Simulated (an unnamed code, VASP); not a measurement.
## One calculation of Si4Ge, two programs

```xyz
5
Lattice="3.4507 0.0000 0.0000 0.0000 3.4093 0.0000 0.0000 0.0000 7.4047" Properties=species:S:1:pos:R:3 pbc="T T T"
Si    0.0000    1.7046    0.0000
Si    1.7253    0.0000    6.1726
Si    1.7253    0.0000    1.2321
Si    1.7253    0.0000    3.7024
Ge    0.0000    1.7046    3.7024
```

Alike in both runs: functional PBE; k mesh 4 × 4 × 3; occupations gaussian, width 0.2 eV; no spin polarisation.

The unnamed code relaxed the structure, and its values are those at the end. VASP's run is a single point on that final structure, the one shown.

|  | VASP | unnamed code |
| --- | --- | --- |
| version | VASP 6.6.1 | unnamed code |
| potentials or method | VASP PAW PBE potentials, release 64 (Si, Ge_d) | scalar-relativistic, plane waves, PAW |
| plane-wave cutoff (eV) | 500 | 420 |
| valence electrons in the cell | 30 | 30 |

```tsv
	VASP	unnamed code	unnamed code less VASP
gap on the k mesh at the Fermi level (eV)	none	none	-
pressure (GPa)	0.2	0.3	+0.09
rms of the force components (eV/Å)	0.025	0.023	-0.0014
```

A gap of «none» marks a metal or a gap that the smearing closes. With one functional, cell and mesh, what is left measures potentials, basis and numerics.

The k mesh is coarse, so the values compare programs but aren't converged.

Time and hardware:

|  | unnamed code | VASP |
| --- | --- | --- |
| wall time | 7.3 s | not given |
| run on | 1 thread | 1 core |
| processor | AMD EPYC 9R45 (Zen 5) | Intel Xeon 8259CL |
| launch command | `dft run input.yaml --threads 1 --pin off --max-ram 2560MiB --backend cpu --events-out ev --progress --plain --runs-dir out` | `mpirun -np 1 vasp_std > vasp.out` |

Each run was timed once on a shared host, so it is rough. The unnamed code's time covers its whole relaxation, of 9 steps. The unnamed code was a development build.
